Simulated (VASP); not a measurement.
# F2 in VASP: notebook

F2 is run at these levels: LDA; tasks: single point, relaxation of the atoms.

Program: VASP 6.6.1. These are calculated values, not measurements. Logs are shortened: lines on timing, memory, paths and dates and some standing lists are left out, and cuts for length are marked.

**1. The cell of the first run**

The cell holds a molecule in a box, 2 atoms: a = 9.000 Å, b = 9.500 Å, c = 10.000 Å, α = 90.00°, β = 90.00°, γ = 90.00°.

**2. Single point, LDA**

Contents of INCAR:

```
PREC = Accurate
ENCUT = 520
EDIFF = 1E-7
ISMEAR = -1
SIGMA = 0.05
LREAL = F
LASPH = T
NELM = 80
ALGO = Normal
ISIF = 2
LWAVE = F
LCHARG = F
NBANDS = 14
```

Contents of KPOINTS:

```
regular mesh
0
Gamma
  1 1 1
```

Contents of POSCAR:

```
F
1.0
    9.0000000000      0.0000000000      0.0000000000
    0.0000000000      9.5000000000      0.0000000000
    0.0000000000      0.0000000000     10.0000000000
F
2
Direct
    0.5000000000      0.5000000000      0.4308141271
    0.5000000000      0.5000000000      0.5691858729
```

Potentials or basis: VASP PAW LDA potentials, release 64 (F).

Launch:

```console
$ cat potpaw_LDA.64/F/POTCAR > POTCAR
$ mpirun -np 1 vasp_gam > vasp.out
```

OUTCAR:

```text
PREC = Accurate
   ENCUT = 520
   EDIFF = 1E-7
   ISMEAR = -1
   LREAL = F
   LASPH = T
   NELM = 80
   ISIF = 2

 ion  position               nearest neighbor table
   1  0.500  0.500  0.431-   2 1.38
   2  0.500  0.500  0.569-   1 1.38

  LATTYP: Found a simple orthorhombic cell.
 ALAT       =     9.0000000000
 B/A-ratio  =     1.0555555556
 C/A-ratio  =     1.1111111111

  Lattice vectors:

 A1 = (   9.0000000000,   0.0000000000,   0.0000000000)
 A2 = (   0.0000000000,   9.5000000000,   0.0000000000)
 A3 = (   0.0000000000,   0.0000000000,  10.0000000000)

Analysis of symmetry for initial positions (statically):
=====================================================================
 Subroutine PRICEL returns:
 Original cell was already a primitive cell.

 Routine SETGRP: Setting up the symmetry group for a
 simple orthorhombic supercell.

 Subroutine GETGRP returns: Found  8 space group operations
 (whereof  8 operations were pure point group operations)
 out of a pool of  8 trial point group operations.

The static configuration has the point symmetry D_2h.

Analysis of symmetry for dynamics (positions and initial velocities):
=====================================================================
 Subroutine PRICEL returns:
 Original cell was already a primitive cell.

 Routine SETGRP: Setting up the symmetry group for a
 simple orthorhombic supercell.

 Subroutine GETGRP returns: Found  8 space group operations
 (whereof  8 operations were pure point group operations)
 out of a pool of  8 trial point group operations.

The dynamic configuration has the point symmetry D_2h.

 Subroutine INISYM returns: Found  8 space group operations
 (whereof  8 operations are pure point group operations),
 and found     1 'primitive' translations

----------------------------------------------------------------------------------------

                                     Primitive cell

  volume of cell :     855.0000

  direct lattice vectors                    reciprocal lattice vectors
     9.000000000  0.000000000  0.000000000     0.111111111  0.000000000  0.000000000
     0.000000000  9.500000000  0.000000000     0.000000000  0.105263158  0.000000000
     0.000000000  0.000000000 10.000000000     0.000000000  0.000000000  0.100000000

  length of vectors
     9.000000000  9.500000000 10.000000000     0.111111111  0.105263158  0.100000000

  position of ions in fractional coordinates (direct lattice)
     0.500000000  0.500000000  0.430814127
     0.500000000  0.500000000  0.569185873

  ion indices of the primitive-cell ions
   primitive index   ion index
                 1           1
                 2           2

----------------------------------------------------------------------------------------

 KPOINTS: regular mesh

Automatic generation of k-mesh.
 Grid dimensions read from file:
 generate k-points for:    1    1    1

 Generating k-lattice:

  Cartesian coordinates                     Fractional coordinates (reciprocal lattice)
     0.111111111  0.000000000  0.000000000     1.000000000  0.000000000  0.000000000
     0.000000000  0.105263158  0.000000000     0.000000000  1.000000000  0.000000000
     0.000000000  0.000000000  0.100000000     0.000000000  0.000000000  1.000000000

  Length of vectors
     0.111111111  0.105263158  0.100000000

  Shift w.r.t. Gamma in fractional coordinates (k-lattice)
     0.000000000  0.000000000  0.000000000

 Subroutine IBZKPT returns following result:
 ===========================================

 Found      1 irreducible k-points:

 Following reciprocal coordinates:
            Coordinates               Weight
  0.000000  0.000000  0.000000      1.000000
   k-points           NKPTS =      1   k-points in BZ     NKDIM =      1   number of bands    NBANDS=     14
   number of dos      NEDOS =    301   number of ions     NIONS =      2
   total plane-waves  NPLWV = 403200
   dimension x,y,z NGX =    70 NGY =   72 NGZ =   80
   dimension x,y,z NGXF=   140 NGYF=  144 NGZF=  160
   ions per type =               2
   NGX,Y,Z   is equivalent  to a cutoff of  12.93, 12.60, 13.30 a.u.
   NGXF,Y,Z  is equivalent  to a cutoff of  25.86, 25.20, 26.60 a.u.
 SYSTEM =  unknown system
   PREC   = accura    normal or accurate (medium, high low for compatibility)
   ISTART =      0    job   : 0-new  1-cont  2-samecut
   ICHARG =      2    charge: 1-file 2-atom 10-const
   ISPIN  =      1    spin polarized calculation?
   LNONCOLLINEAR =      F non collinear calculations
   LSORBIT =      F    spin-orbit coupling
   LASPH  =      T    aspherical Exc in radial PAW
   ENCUT  =  520.0 eV  38.22 Ry    6.18 a.u.  16.73 17.66 18.59*2*pi/ulx,y,z
   NELM   =     80;   NELMIN=  2; NELMDL= -5     # of ELM steps
   EDIFF  = 0.1E-06   stopping-criterion for ELM
   LREAL  =      F    real-space projection
   EDIFFG = 0.1E-05   stopping-criterion for IOM
   NSW    =      0    number of steps for IOM
   IBRION =     -1    ionic relax: 0-MD 1-quasi-New 2-CG
   NFREE  =      0    steps in history (QN), initial steepest desc. (CG)
   ISIF   =      2    stress and relaxation
   ISYM   =      2    0-nonsym 1-usesym 2-fastsym
   POTIM  = 0.5000    time-step for ionic-motion
   TEBEG  =    0.0;   TEEND  =   0.0 temperature during run
   PSTRESS=    0.0 pullay stress
   NELECT =      14.0000    total number of electrons
   NUPDOWN=      -1.0000    fix difference up-down
   EMIN   =  10.00;   EMAX   =-10.00  energy-range for DOS
   EFERMI =   0.00;   METHOD = LEGACY
   ISMEAR =    -1;   SIGMA  =   0.05  broadening in eV -4-tet -1-fermi 0-gaus
   EFERMI_NEDOS =   21; number of points for ismear=-14 and -15
   IALGO  =     38    algorithm
   IMIX   =      4    mixing-type and parameters
     AMIX     =   0.40;   BMIX     =  1.00
     AMIX_MAG =   1.60;   BMIX_MAG =  1.00
  volume/ion in A,a.u.               =     427.50      2884.91
  Fermi-wavevector in a.u.,A,eV,Ry     =   0.415715  0.785587  2.351342  0.172819
  Thomas-Fermi vector in A             =   1.374838
   LORBIT       =      0    0 simple, 1 ext, 2 COOP (PROOUT), +10 PAW based schemes
   GGA     = CA    functional components
   LHFCALC =     F    Hartree Fock is set to
   AEXX    =    0.0000 exact exchange contribution
   IVDW    =     0    specifies the selected vdW correction
   LEPSILON=     F    determine dielectric tensor
   LRPA    =     F    only Hartree local field effects (RPA)
 non-spin polarized calculation
  energy-cutoff  :      520.00
  volume of cell :      855.00
 maximum number of plane-waves:     11510
 NGX is ok and might be reduce to    70

 number of electron      13.9999997 magnetization

 Free energy of the ion-electron system (eV)
  ---------------------------------------------------
  ext. energy  EPLUGINS =         0.00000000
  ---------------------------------------------------
  free energy    TOTEN  =        -4.09913477 eV

  energy without entropy =       -4.09913477  energy(sigma->0) =       -4.09913477

 E-fermi :  -8.0532     XC(G=0):  -0.5856

 val. band max:       -9.3576248650   @ k =   0.0000   0.0000   0.0000
 cond. band min:      -5.6507389755   @ k =   0.0000   0.0000   0.0000
 fundamental gap:      3.7068858896
 Fermi energy:        -8.0532496890

 k-point     1 :       0.0000    0.0000    0.0000
  band No.  band energies     occupation
      1     -34.2430      2.00000
      2     -27.1234      2.00000
      3     -15.6958      2.00000
      4     -13.0781      2.00000
      5     -13.0781      2.00000
      6      -9.3576      2.00000
      7      -9.3576      2.00000
      8      -5.6507      0.00000
      9      -0.2470      0.00000
     10       1.2678      0.00000
     11       1.2722      0.00000
     12       1.4148      0.00000
     13       1.5606      0.00000
     14       1.5839      0.00000

------------------------ aborting loop because EDIFF is reached ----------------------------------------

  FORCE on cell =-STRESS in cart. coord.  units (eV):
  Direction    XX          YY          ZZ          XY          YZ          ZX
  --------------------------------------------------------------------------------------
  -------------------------------------------------------------------------------------
  Total       -0.1106399     -0.1089028      0.7595133      0.0000000      0.0000000      0.0000000
  in kB       -0.2073273     -0.2040720      1.4232456      0.0000000      0.0000000      0.0000000
  external PRESSURE =       0.3372821 kB  Pullay stress =       0.0000000 kB

 VOLUME and BASIS-vectors are now :
 -----------------------------------------------------------------------------
  energy-cutoff  :      520.00
  volume of cell :      855.00
      direct lattice vectors                 reciprocal lattice vectors
     9.000000000  0.000000000  0.000000000     0.111111111  0.000000000  0.000000000
     0.000000000  9.500000000  0.000000000     0.000000000  0.105263158  0.000000000
     0.000000000  0.000000000 10.000000000     0.000000000  0.000000000  0.100000000

 POSITION                                       TOTAL-FORCE (eV/Angst)
 -----------------------------------------------------------------------------------
      4.50000      4.75000      4.30814         0.000000      0.000000     -0.618805
      4.50000      4.75000      5.69186         0.000000      0.000000      0.618805
 -----------------------------------------------------------------------------------
    total drift:                                0.000000      0.000000      0.000000

  FREE ENERGIE OF THE ION-ELECTRON SYSTEM (eV)
  ---------------------------------------------------
  free  energy   TOTEN  =        -4.0991347725 eV

  energy  without entropy=       -4.0991347725  energy(sigma->0) =       -4.09913477
```

It took 48 s on 1 thread of Oxide Virtual Turin-like, shared host; peak memory 0.45 GiB.

What came out:

- Free energy: -4.0991 eV
- Largest force: 0.619 eV/Å
- Gap between the frontier levels: 3.71 eV

Forces in eV/Å, atoms in the order of the input:
```
F    0.000  0.000 -0.619
F    0.000  0.000  0.619
```

**3. Relaxation of the atoms, LDA**

Contents of INCAR:

```
  ALGO = Normal
  EDIFF = 1E-6
  EDIFFG = -0.02
  ENCUT = 520
  IBRION = 2
  ISIF = 2
  ISMEAR = -1
  LASPH = T
  LCHARG = F
  LREAL = F
  LWAVE = F
  NELM = 60
  NSW = 80
  PREC = Accurate
  SIGMA = 0.05
```

Contents of KPOINTS:

```
k-points
0
Gamma
  1 1 1
```

Contents of POSCAR:

```
F
1.0
    9.0000000000      0.0000000000      0.0000000000
    0.0000000000      9.5000000000      0.0000000000
    0.0000000000      0.0000000000     10.0000000000
F
2
Direct
    0.5000000000      0.5000000000      0.4290000000
    0.5000000000      0.5000000000      0.5710000000
```

Potentials or basis: VASP PAW LDA potentials, release 64 (F).

Launch:

```console
$ cat potpaw_LDA.64/F/POTCAR > POTCAR
$ mpirun -np 1 vasp_gam > vasp.out
```

OUTCAR:

```text
EDIFF = 1E-6
   EDIFFG = -0.02
   ENCUT = 520
   IBRION = 2
   ISIF = 2
   ISMEAR = -1
   LASPH = T
   LREAL = F
   NELM = 60
   NSW = 80
   PREC = Accurate

 ion  position               nearest neighbor table
   1  0.500  0.500  0.429-   2 1.42
   2  0.500  0.500  0.571-   1 1.42

  LATTYP: Found a simple orthorhombic cell.
 ALAT       =     9.0000000000
 B/A-ratio  =     1.0555555556
 C/A-ratio  =     1.1111111111

  Lattice vectors:

 A1 = (   9.0000000000,   0.0000000000,   0.0000000000)
 A2 = (   0.0000000000,   9.5000000000,   0.0000000000)
 A3 = (   0.0000000000,   0.0000000000,  10.0000000000)

Analysis of symmetry for initial positions (statically):
=====================================================================
 Subroutine PRICEL returns:
 Original cell was already a primitive cell.

 Routine SETGRP: Setting up the symmetry group for a
 simple orthorhombic supercell.

 Subroutine GETGRP returns: Found  8 space group operations
 (whereof  8 operations were pure point group operations)
 out of a pool of  8 trial point group operations.

The static configuration has the point symmetry D_2h.

Analysis of symmetry for dynamics (positions and initial velocities):
=====================================================================
 Subroutine PRICEL returns:
 Original cell was already a primitive cell.

 Routine SETGRP: Setting up the symmetry group for a
 simple orthorhombic supercell.

 Subroutine GETGRP returns: Found  8 space group operations
 (whereof  8 operations were pure point group operations)
 out of a pool of  8 trial point group operations.

The dynamic configuration has the point symmetry D_2h.

 Subroutine INISYM returns: Found  8 space group operations
 (whereof  8 operations are pure point group operations),
 and found     1 'primitive' translations
[... 78 lines left out ...]
   ISYM   =      2    0-nonsym 1-usesym 2-fastsym
   POTIM  = 0.5000    time-step for ionic-motion
   TEBEG  =    0.0;   TEEND  =   0.0 temperature during run
   PSTRESS=    0.0 pullay stress
   NELECT =      14.0000    total number of electrons
   NUPDOWN=      -1.0000    fix difference up-down
   EMIN   =  10.00;   EMAX   =-10.00  energy-range for DOS
   EFERMI =   0.00;   METHOD = LEGACY
   ISMEAR =    -1;   SIGMA  =   0.05  broadening in eV -4-tet -1-fermi 0-gaus
   EFERMI_NEDOS =   21; number of points for ismear=-14 and -15
   IALGO  =     38    algorithm
   IMIX   =      4    mixing-type and parameters
     AMIX     =   0.40;   BMIX     =  1.00
     AMIX_MAG =   1.60;   BMIX_MAG =  1.00
  volume/ion in A,a.u.               =     427.50      2884.91
  Fermi-wavevector in a.u.,A,eV,Ry     =   0.415715  0.785587  2.351342  0.172819
  Thomas-Fermi vector in A             =   1.374838
   LORBIT       =      0    0 simple, 1 ext, 2 COOP (PROOUT), +10 PAW based schemes
   GGA     = CA    functional components
   LHFCALC =     F    Hartree Fock is set to
   AEXX    =    0.0000 exact exchange contribution
   IVDW    =     0    specifies the selected vdW correction
   LEPSILON=     F    determine dielectric tensor
   LRPA    =     F    only Hartree local field effects (RPA)
 conjugate gradient relaxation of ions
 non-spin polarized calculation
  energy-cutoff  :      520.00
  volume of cell :      855.00
 maximum number of plane-waves:     11510
 NGX is ok and might be reduce to    70

--------------------------------------- Ionic step        1  -------------------------------------------

 number of electron      13.9999996 magnetization

 Free energy of the ion-electron system (eV)
  ---------------------------------------------------
  ext. energy  EPLUGINS =         0.00000000
  ---------------------------------------------------
  free energy    TOTEN  =        -4.09521164 eV

  energy without entropy =       -4.09521164  energy(sigma->0) =       -4.09521164

------------------------ aborting loop because EDIFF is reached ----------------------------------------

  FORCE on cell =-STRESS in cart. coord.  units (eV):
  Direction    XX          YY          ZZ          XY          YZ          ZX
  --------------------------------------------------------------------------------------
  -------------------------------------------------------------------------------------
  Total       -0.1078587     -0.1069364     -1.2053580     -0.0000000      0.0000000      0.0000000
  in kB       -0.2021154     -0.2003872     -2.2587102     -0.0000000      0.0000000      0.0000000
  external PRESSURE =      -0.8870710 kB  Pullay stress =       0.0000000 kB
[... 59 lines left out ...]
--------------------------------------- Ionic step        3  -------------------------------------------

 number of electron      13.9999997 magnetization

 Free energy of the ion-electron system (eV)
  ---------------------------------------------------
  ext. energy  EPLUGINS =         0.00000000
  ---------------------------------------------------
  free energy    TOTEN  =        -4.10371339 eV

  energy without entropy =       -4.10371339  energy(sigma->0) =       -4.10371339

 E-fermi :  -8.0980     XC(G=0):  -0.5872

 val. band max:       -9.4235929427   @ k =   0.0000   0.0000   0.0000
 cond. band min:      -5.9136283223   @ k =   0.0000   0.0000   0.0000
 fundamental gap:      3.5099646204
 Fermi energy:        -8.0980303269

 k-point     1 :       0.0000    0.0000    0.0000
  band No.  band energies     occupation
      1     -34.0299      2.00000
      2     -27.2281      2.00000
      3     -15.6418      2.00000
      4     -12.9963      2.00000
      5     -12.9963      2.00000
      6      -9.4236      2.00000
      7      -9.4236      2.00000
      8      -5.9136      0.00000
      9      -0.2479      0.00000
     10       1.2600      0.00000
     11       1.2672      0.00000
[... 27 lines left out ...]
  FREE ENERGIE OF THE ION-ELECTRON SYSTEM (eV)
  ---------------------------------------------------
  free  energy   TOTEN  =        -4.1037133858 eV

  energy  without entropy=       -4.1037133858  energy(sigma->0) =       -4.10371339

 reached required accuracy - stopping structural energy minimisation
```

CONTCAR:

```text
F
   1.00000000000000
     9.0000000000000000    0.0000000000000000    0.0000000000000000
     0.0000000000000000    9.5000000000000000    0.0000000000000000
     0.0000000000000000    0.0000000000000000   10.0000000000000000
  F
     2
Direct
     0.5000000000000000    0.5000000000000000    0.4300689849906613
     0.5000000000000000    0.5000000000000000    0.5699310150093386

  0.00000000E+00  0.00000000E+00  0.00000000E+00
  0.00000000E+00  0.00000000E+00  0.00000000E+00
```

It took 99 s on 1 thread of Oxide Virtual Turin-like, shared host; peak memory 0.49 GiB.

Results:

| Property | Result |
| --- | --- |
| Free energy | -4.1037 eV |
| Energy gained by relaxing | 4.3 meV/atom |
| Ionic steps | 3 |
| Largest force after relaxing | 0.005 eV/Å |
| Gap between the frontier levels | 3.51 eV |

Forces on the atoms (eV/Å):
```
F    0.000  0.000 -0.005
F    0.000  0.000  0.005
```

Step by step:
| step | energy change (eV) | largest force (eV/Å) | pressure (GPa) |
| --- | --- | --- | --- |
| 1 | 0.0000 | 0.7830 | -0.09 |
| 2 | 0.0564 | 2.5305 | 0.19 |
| 3 | -0.0085 | 0.0050 | -0.02 |

Final structure:
```
F
1.0
     9.00000    0.00000    0.00000
     0.00000    9.50000    0.00000
     0.00000    0.00000   10.00000
F
2
Cartesian
  4.5000 4.7500 4.3007
  4.5000 4.7500 5.6993
```
